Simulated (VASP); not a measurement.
Set up this calculation in VASP 6.6.1, as the native input.

```
Task                   : single point
Functional             : LDA
Potentials or basis    : VASP PAW LDA potentials, release 64 (Rb_sv, Cl)
Cutoff                 : 500 eV
k mesh                 : 7 × 7 × 7
Occupations            : fermi-dirac, width 0.05 eV
Spin                   : no spin polarisation
Dipole correction      : no
Further INCAR settings : ALGO = Normal; EDIFF = 1e-06; NBANDS = 15
```

The structure of RbCl lies in POSCAR:

```
RbCl
1.0
    0.0000000000      3.3382123806      3.3382123806
    3.3382123806      0.0000000000      3.3382123806
    3.3382123806      3.3382123806      0.0000000000
Rb Cl
1 1
Direct
    0.0000000000      0.0000000000      0.0000000000
    0.5000000000      0.5000000000      0.5000000000
```

One way to write it, as run:

INCAR

```
PREC = Accurate ; ENCUT = 500
EDIFF = 1E-6 ; ISMEAR = -1
SIGMA = 0.05 ; LREAL = False
LASPH = True ; NELM = 120
ALGO = Normal ; ISIF = 2
LWAVE = False ; LCHARG = False
NBANDS = 15 ; GGA_COMPAT = False
```

KPOINTS

```
regular mesh
0
Gamma
  7 7 7
```

Potentials or basis: VASP PAW LDA potentials, release 64 (Rb_sv, Cl).

Run with:

```console
$ cat potpaw_LDA.64/Rb_sv/POTCAR potpaw_LDA.64/Cl/POTCAR > POTCAR
$ mpirun -np 1 vasp_std > vasp.out
```

It gave:

```json
{"Pressure": "-2.1 GPa", "Band gap on the k mesh": "4.43 eV"}
```

Caveat: an odd mesh through Γ misses points on the zone boundary, where band edges can lie.

It took 19 s on 1 thread of AMD EPYC 7R43 64-Core Processor (Zen 3) (shared host), peak memory 0.14 GiB.
